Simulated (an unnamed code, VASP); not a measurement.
# BeS in VASP and in the unnamed code

The input INCAR:

```
SYSTEM = BeS
PREC = Accurate
ENCUT = 600
EDIFF = 1E-7
ISMEAR = 0
SIGMA = 0.02
LREAL = .False.
LASPH = .True.
NELM = 100
ALGO = Normal
ISIF = 3
LWAVE = .False.
LCHARG = .False.
GGA = PE
IBRION = 2
NSW = 100
EDIFFG = -0.005
```

The input KPOINTS:

```
Automatic mesh
0
Gamma
  8 8 8
  0 0 0
```

POSCAR

```
BeS
1.0
    0.0000000000      2.4250000000      2.4250000000
    2.4250000000      0.0000000000      2.4250000000
    2.4250000000      2.4250000000      0.0000000000
Be S
1 1
Direct
    0.0000000000      0.0000000000      0.0000000000
    0.2500000000      0.2500000000      0.2500000000
```

Input for the unnamed code:

```yaml
crystal:
  lattice:
    - [0.0, 2.425, 2.425]
    - [2.425, 0.0, 2.425]
    - [2.425, 2.425, 0.0]
  atoms:
    - { symbol: Be, position: [0.0, 0.0, 0.0] }
    - { symbol: S, position: [0.75, 0.75, 0.75] }
basis:
  ecutwfc: 420
kpoints:
  mp_grid: { grid: [8, 8, 8] }
hamiltonian:
  xc: pbe
scf:
  occupations: { method: gaussian, width: 0.02 }
output:
  forces: true
  stress: true
  eigenvalues: true
  write_density: true
  write_potential: true
  elf: true
  volumetric_format: npy
relax:
  adjacent_minimum: "off"
  f_tol: 0.005
  max_steps: 80
  cell: { stress_tol: 0.05 }
```

Alike in both runs: task relaxation of cell and atoms; functional PBE; k mesh 8 × 8 × 8; occupations gaussian, width 0.02 eV; no spin polarisation.

```csv
,VASP,unnamed code
version,VASP 6.6.1,unnamed code
potentials or method,"VASP PAW PBE potentials, release 64 (Be, S)","scalar-relativistic, plane waves, PAW"
plane-wave cutoff (eV),600,420
valence electrons in the cell,8,8
```

The unnamed code gave:

```
gap on the k mesh at the Fermi level, each at its own relaxed structure (eV)  : 3.14
relaxed volume (Å³/atom)                                                      : 14.49
relaxed length of the cell vector where the two differ most in proportion (Å) : 3.448
```

Task: Estimate VASP's values.

Result: gap on the k mesh at the Fermi level, each at its own relaxed structure (eV): 3.15; relaxed volume (Å³/atom): 14.50; relaxed length of the cell vector where the two differ most in proportion (Å): 3.448.

Cost of the runs:

|  | VASP | unnamed code |
| --- | --- | --- |
| wall time | not given | 1.9 s |
| run on | 1 core | 4 threads |
| processor | Intel Xeon 6975P-C (Granite Rapids) | Intel Xeon Platinum 8259CL (Skylake/Cascade Lake) |
| launch command | `mpirun -np 1 vasp_std > vasp.out` | `dft run input.yaml --threads 4 --pin off --max-ram 11264MiB --backend cpu --events-out ev --progress --plain --runs-dir out` |

Each time is that of a single run on a shared host, so it is rough. The unnamed code's time covers its whole relaxation, of 4 steps. The unnamed code was a development build. These times show the scale of the cost.
